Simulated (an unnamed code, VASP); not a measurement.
## ZrS2: VASP beside the unnamed code

```xyz
3
Lattice="3.6914 0.0000 0.0000 -1.8457 3.1968 0.0000 0.0000 0.0000 6.0411" Properties=species:S:1:pos:R:3 pbc="T T T"
Zr    0.0000    0.0000    0.0000
S     1.8457    1.0656    4.6038
S     0.0000    2.1312    1.4372
```

Alike in both runs: task relaxation of cell and atoms; functional PBE; dispersion D4; k mesh 12 × 12 × 4; occupations fermi-dirac, width 0.01 eV; no spin polarisation.

|  | VASP | unnamed code |
| --- | --- | --- |
| version | VASP 6.6.1 | unnamed code |
| potentials or method | VASP PAW PBE potentials, release 64 (Zr_sv, S), cutoff 500 eV | plane waves, PAW |
| valence electrons in the cell | 24 | 24 |

The unnamed code gave:

| Quantity | Value |
| --- | --- |
| relaxed volume (Å³/atom) | 22.37 |
| relaxed length of the cell vector where the two differ most in proportion (Å) | 5.823 |

Q: Which values does VASP return?

A: Relaxed volume (Å³/atom): 22.32; relaxed length of the cell vector where the two differ most in proportion (Å): 5.817.
